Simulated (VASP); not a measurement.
A run of VASP 6.6.1 is set up as follows.

File INCAR:

```
SYSTEM = WSe2
PREC = Accurate ; ENCUT = 400
EDIFF = 1E-6 ; ISMEAR = 0
SIGMA = 0.04 ; LREAL = .False.
LASPH = .True. ; NELM = 120
ALGO = Normal ; ISIF = 2
LWAVE = .False. ; LCHARG = .True.
LDIPOL = .True. ; IDIPOL = 3
DIPOL = 0.5 0.5 0.361 ; GGA = CA
LELF = .True. ; LVHAR = .True.
LVACPOTAV = .True. ; NBANDS = 20
GGA_COMPAT = .False. ; NELMDL = -8
```

The input KPOINTS:

```
regular mesh
0
Gamma
  12 12 1
  0 0 0
```

The input POSCAR:

```
WSe2
1.0
    3.2332843406      0.0000000000      0.0000000000
   -1.6166421703      2.8001063766      0.0000000000
    0.0000000000      0.0000000000     25.9400000000
Se W
2 1
Direct
    0.6666666667      0.3333333333      0.2963773072
    0.6666666667      0.3333333333      0.4251218025
    0.3333333333      0.6666666667      0.3607750721
```

Potentials or basis: VASP PAW LDA potentials, release 64 (Se, W_sv).

The run is started by

```sh
$ cat potpaw_LDA.64/Se/POTCAR potpaw_LDA.64/W_sv/POTCAR > POTCAR
$ mpirun -np 1 vasp_std > vasp.out
```

Q: Estimate the ionisation potential of the upper face.

A: 5.36 eV.

Q: Predict the largest force.

A: 0.126 eV/Å.

Q: Predict the band gap on the k mesh.

A: 1.67 eV (least direct gap 1.81 eV).

Forces in eV/Å, atoms in the order of the input:
```
Se   0.000  0.000 -0.105
Se   0.000  0.000  0.126
W    0.000  0.000 -0.020
```

Caveat: spin-orbit coupling is left out, which moves the levels of the heavy elements.

Timing: the LDA single point behind this (3 atoms in its input) took 3.6 min of wall time on one MPI rank of Intel Xeon 8481C. The host was shared with other jobs, which can slow a run.
